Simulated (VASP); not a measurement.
# TmTaSe4 (P4/mmm) in VASP: notebook, part 2 of 2

VASP 6.6.1.

## 4. Relaxation of cell and atoms, PBE

Input file INCAR:

```
SYSTEM = TmTaSe4
PREC = Accurate
ENCUT = 500
EDIFF = 1E-7
ISMEAR = 0
SIGMA = 0.1
LREAL = .False.
LASPH = .True.
NELM = 200
ALGO = Normal
ISIF = 3
LWAVE = .False.
LCHARG = .False.
GGA = PE
IBRION = 2
NSW = 90
EDIFFG = -0.04
GGA_COMPAT = .False.
NELMIN = 4
LMAXMIX = 6
```

Input file KPOINTS:

```
Automatic mesh
0
Gamma
  4 4 4
  0 0 0
```

Input file POSCAR:

```
TmTaSe4
1.0
    4.5687395900      0.0000000000      0.0000000000
    0.0000000000      4.5687395900      0.0000000000
    0.0000000000      0.0000000000      6.4676328700
Tm Ta Se
1 1 4
Direct
    0.0000000000      0.0000000000      0.0000000000
    0.5000000000      0.5000000000      0.5000000000
    0.5000000000      0.0000000000      0.7464669900
    0.0000000000      0.5000000000      0.2535330100
    0.5000000000      0.0000000000      0.2535330100
    0.0000000000      0.5000000000      0.7464669900
```

On the command line:

```console
$ cat potpaw_PBE.64/Tm_3/POTCAR potpaw_PBE.64/Ta_pv/POTCAR potpaw_PBE.64/Se/POTCAR > POTCAR
$ mpirun -np 1 vasp_std > vasp.out
```

It took 2.5 min on 1 thread of Intel Xeon 6975P-C (Granite Rapids), shared host; peak memory 0.29 GiB.

Results (log left out):

* Free energy: -35.0509 eV
* Relaxed volume: 23.75 Å³/atom
* Relaxed cell: a = 4.635 Å, b = 4.635 Å, c = 6.632 Å, α = 90.00°, β = 90.00°, γ = 90.00°
* Space group after relaxing (to 0.1 Å): P4/mmm (No. 123)
* Energy gained by relaxing: 43.4 meV/atom
* Ionic steps: 6
* Pressure after relaxing: 0.0 GPa
* Band gap on the k mesh: zero (bands 22 and 23 overlap by 0.86 eV)

Stress tensor (GPa, compression positive):
```
-0.08  0.00  0.00
 0.00 -0.08  0.00
 0.00  0.00  0.02
```

The path:
| step | energy change (eV) | largest force (eV/Å) | pressure (GPa) | volume (Å³) |
| --- | --- | --- | --- | --- |
| 1 | 0.0000 | 0.9614 | 4.81 | 135.00 |
| 2 | -0.1499 | 0.4004 | -3.49 | 148.64 |
| 3 | -0.1894 | 0.5579 | -1.20 | 144.12 |
| 4 | -0.2466 | 0.2044 | -0.33 | 142.74 |
| 5 | -0.2552 | 0.0019 | 0.22 | 141.99 |
| 6 | -0.2605 | 0.0002 | -0.04 | 142.47 |

Final structure:
```
CELL_PARAMETERS angstrom
4.63490 0.00000 0.00000
0.00000 4.63490 0.00000
0.00000 0.00000 6.63203
ATOMIC_POSITIONS crystal
Tm 0.00000 0.00000 0.00000
Ta 0.50000 0.50000 0.50000
Se 0.50000 0.00000 0.73327
Se 0.00000 0.50000 0.26673
Se 0.50000 0.00000 0.26673
Se 0.00000 0.50000 0.73327
```

Levels at points of the mesh, in eV from the Fermi level:
| k point | band 19 | band 20 | band 21 | band 22 | band 23 | band 24 | band 25 | band 26 |
| --- | --- | --- | --- | --- | --- | --- | --- | --- |
| (0.00, 0.00, 0.00) | -0.42 | -0.37 | -0.31 | -0.31 | -0.14 | 0.92 | 1.26 | 2.37 |
| (0.50, 0.00, 0.00) | -2.17 | -1.82 | -0.95 | -0.43 | -0.07 | 1.08 | 2.23 | 2.64 |
| (0.50, 0.50, 0.00) | -1.46 | -0.41 | -0.37 | 0.02 | 0.86 | 1.12 | 1.46 | 2.27 |
| (0.00, 0.00, 0.50) | -0.60 | -0.60 | -0.54 | -0.54 | -0.10 | -0.07 | 1.99 | 2.67 |
| (0.50, 0.00, 0.50) | -2.56 | -2.41 | -1.93 | -1.88 | 0.01 | 0.57 | 1.48 | 1.75 |
| (0.50, 0.50, 0.50) | -2.20 | -0.18 | -0.03 | 0.67 | 0.68 | 0.92 | 1.87 | 1.87 |

Caveat: spin-orbit coupling is left out, which moves the levels of the heavy elements; the 4f electrons are frozen in the core, so they carry no moment and show no levels; the run has no spin polarisation.

## 5. Single point, PBE, collinear spin

Input file INCAR:

```
  ALGO = Normal
  EDIFF = 1E-6
  ENCUT = 500
  GGA = PE
  GGA_COMPAT = False
  ISIF = 2
  ISMEAR = 0
  ISPIN = 2
  LASPH = True
  LCHARG = True
  LELF = True
  LMAXMIX = 6
  LORBIT = 11
  LREAL = False
  LVHAR = True
  LWAVE = False
  MAGMOM = 0 1 0 0 0 0
  NBANDS = 35
  NELM = 200
  PREC = Accurate
  SIGMA = 0.1
```

Input file KPOINTS:

```
k-points
0
Gamma
  4 4 4
```

POSCAR is that of step 4.

On the command line:

```console
$ cat potpaw_PBE.64/Tm_3/POTCAR potpaw_PBE.64/Ta_pv/POTCAR potpaw_PBE.64/Se/POTCAR > POTCAR
$ mpirun -np 1 vasp_std > vasp.out
```

Run time: 2 min. Hardware: 1 thread of Intel Xeon 6975P-C (Granite Rapids), shared host; peak memory 0.36 GiB.

It converged, with:

| Property | Result |
| --- | --- |
| Free energy | -34.7979 eV |
| Pressure | 4.9 GPa |
| Largest force | 0.955 eV/Å |
| Net moment | 0.43 μB per cell |
| Site moments | Tm +0.00; Ta +0.36; Se -0.02 μB |
| Valence electrons inside the program's atomic spheres | Tm 8.59; Ta 8.50; Se 3.90 |

Forces in eV/Å, atoms in the order of the input:
```
Tm   0.000  0.000  0.000
Ta   0.000  0.000  0.000
Se   0.000  0.000 -0.955
Se   0.000  0.000  0.955
Se   0.000  0.000  0.955
Se   0.000  0.000 -0.955
```

Stress tensor (GPa, compression positive):
```
5.28 0.00 0.00
0.00 5.28 0.00
0.00 0.00 4.22
```

Levels at points of the mesh, in eV from the Fermi level:
Spin up:
| k point | band 20 | band 21 | band 22 | band 23 | band 24 | band 25 |
| --- | --- | --- | --- | --- | --- | --- |
| (0.00, 0.00, 0.00) | -0.28 | -0.27 | -0.24 | -0.24 | 1.08 | 1.21 |
| (0.50, 0.00, 0.00) | -1.85 | -0.92 | -0.34 | -0.28 | 0.90 | 2.03 |
| (0.50, 0.50, 0.00) | -0.71 | -0.52 | -0.18 | 1.03 | 1.16 | 1.22 |
| (0.00, 0.00, 0.50) | -0.58 | -0.52 | -0.52 | -0.31 | -0.23 | 2.05 |
| (0.50, 0.00, 0.50) | -2.27 | -2.26 | -2.07 | -0.20 | 0.38 | 1.48 |
| (0.50, 0.50, 0.50) | -0.55 | -0.21 | 0.73 | 0.76 | 0.80 | 1.89 |
Spin down:
| k point | band 20 | band 21 | band 22 | band 23 | band 24 | band 25 |
| --- | --- | --- | --- | --- | --- | --- |
| (0.00, 0.00, 0.00) | -0.26 | -0.26 | -0.22 | 0.03 | 1.06 | 1.29 |
| (0.50, 0.00, 0.00) | -1.85 | -0.87 | -0.35 | 0.20 | 1.16 | 2.30 |
| (0.50, 0.50, 0.00) | -0.72 | -0.17 | 0.06 | 1.01 | 1.14 | 1.54 |
| (0.00, 0.00, 0.50) | -0.56 | -0.53 | -0.53 | 0.09 | 0.22 | 2.08 |
| (0.50, 0.00, 0.50) | -2.28 | -2.27 | -2.08 | 0.32 | 0.65 | 1.60 |
| (0.50, 0.50, 0.50) | -0.56 | 0.34 | 0.70 | 0.78 | 1.04 | 2.03 |

Caveat: the magnetic or orbital state may not be the lowest; the cell stands under pressure; spin-orbit coupling is left out, which moves the levels of the heavy elements; the 4f electrons are frozen in the core, so they carry no moment and show no levels.

## 6. Single point, PBE, collinear spin

This run uses another cell than the first one, of 23.64 Å³/atom.

Input file INCAR:

```
SYSTEM = TmTaSe4
ALGO = Normal
EDIFF = 1E-6
ENCUT = 500
GGA = PE
GGA_COMPAT = .False.
ISIF = 2
ISMEAR = 0
ISPIN = 2
LASPH = .True.
LCHARG = .True.
LELF = .True.
LMAXMIX = 6
LORBIT = 11
LREAL = .False.
LVHAR = .True.
LWAVE = .False.
MAGMOM = 0 1 0 0 0 0
NBANDS = 35
NELM = 200
PREC = Accurate
SIGMA = 0.1
```

Input file KPOINTS:

```
k-points
0
Gamma
  4 4 4
  0 0 0
```

Input file POSCAR:

```
TmTaSe4
1.0
    4.6285038187      0.0000000000      0.0000000000
    0.0000000000      4.6285038187      0.0000000000
    0.0000000000      0.0000000000      6.6204695499
Tm Ta Se
1 1 4
Direct
    0.0000000000      0.0000000000      0.0000000000
    0.5000000000      0.5000000000      0.5000000000
    0.5000000000      0.0000000000      0.7332945682
    0.0000000000      0.5000000000      0.2667054318
    0.5000000000      0.0000000000      0.2667054318
    0.0000000000      0.5000000000      0.7332945682
```

Potentials or basis: VASP PAW PBE potentials, release 64 (Tm_3, Ta_pv, Se), 4f in core.

On the command line:

```console
$ cat potpaw_PBE.64/Tm_3/POTCAR potpaw_PBE.64/Ta_pv/POTCAR potpaw_PBE.64/Se/POTCAR > POTCAR
$ mpirun -np 1 vasp_std > vasp.out
```

It took 1.9 min on 1 thread of Intel Xeon 6975P-C (Granite Rapids), shared host; peak memory 0.36 GiB.

It converged, with:

```yaml
Free_energy: -35.0619 eV
Pressure: 0.5 GPa
Largest_force: 0.005 eV/Å
Net_moment: 0.51 μB per cell
Site_moments: Tm +0.00; Ta +0.42; Se -0.02 μB
Valence_electrons_inside_the_program's_atomic_spheres: Tm 8.20; Ta 8.50; Se 3.88
```

Forces in eV/Å, atoms in the order of the input:
```
Tm   0.000  0.000  0.000
Ta   0.000  0.000  0.000
Se   0.000  0.000  0.005
Se   0.000  0.000 -0.005
Se   0.000  0.000 -0.005
Se   0.000  0.000  0.005
```

Levels at points of the mesh, in eV from the Fermi level:
Spin up:
```csv
k point,band 20,band 21,band 22,band 23,band 24,band 25
"(0.00, 0.00, 0.00)",-0.34,-0.29,-0.28,-0.28,0.97,1.24
"(0.50, 0.00, 0.00)",-1.80,-0.94,-0.39,-0.30,0.97,2.14
"(0.50, 0.50, 0.00)",-0.56,-0.39,-0.08,0.90,1.16,1.35
"(0.00, 0.00, 0.50)",-0.57,-0.53,-0.53,-0.31,-0.26,2.00
"(0.50, 0.00, 0.50)",-2.39,-1.91,-1.85,-0.23,0.45,1.46
"(0.50, 0.50, 0.50)",-0.29,-0.16,0.71,0.72,0.80,1.85
```
Spin down:
```csv
k point,band 20,band 21,band 22,band 23,band 24,band 25
"(0.00, 0.00, 0.00)",-0.29,-0.29,-0.03,0.06,0.95,1.32
"(0.50, 0.00, 0.00)",-1.80,-0.88,-0.40,0.28,1.26,2.44
"(0.50, 0.50, 0.00)",-0.40,-0.12,0.18,0.88,1.14,1.70
"(0.00, 0.00, 0.50)",-0.57,-0.50,-0.50,0.10,0.35,2.03
"(0.50, 0.00, 0.50)",-2.41,-1.93,-1.86,0.38,0.75,1.61
"(0.50, 0.50, 0.50)",-0.17,0.36,0.69,0.70,1.11,2.02
```

Caveat: the magnetic or orbital state may not be the lowest; spin-orbit coupling is left out, which moves the levels of the heavy elements; the 4f electrons are frozen in the core, so they carry no moment and show no levels.

## 7. Overview

```csv
task,spin,cell,gap on the mesh (eV),pressure (GPa),moment (μB),largest force (eV/Å)
single point,off,"a = 4.569, b = 4.569, c = 6.468 Å, 6 atoms, atomic positions A",none,4.8,-,0.96
single point,off,"a = 4.629, b = 4.629, c = 6.620 Å, 6 atoms, atomic positions B",none,0.3,-,0.01
relaxation of cell and atoms,off,"relaxed from a = 4.569, b = 4.569, c = 6.468 Å, 6 atoms, atomic positions A",none,0.0,-,-
single point,collinear,"a = 4.569, b = 4.569, c = 6.468 Å, 6 atoms, atomic positions A",none,4.9,0.43,0.96
single point,collinear,"a = 4.629, b = 4.629, c = 6.620 Å, 6 atoms, atomic positions B",none,0.5,0.51,-
```

Alike in all rows: level PBE; potentials or basis VASP PAW PBE potentials, release 64 (Tm_3, Ta_pv, Se), 4f in core; k mesh 4 × 4 × 4; cutoff (eV) 500; smearing gaussian 0.1 eV.

Caveats: spin-orbit coupling is left out, which moves the levels of the heavy elements; the 4f electrons are frozen in the core, so they carry no moment and show no levels; the cell stands under pressure (at least some runs); the magnetic or orbital state may not be the lowest (at least some runs).

Absolute energies hang on the potentials; compare differences alone.
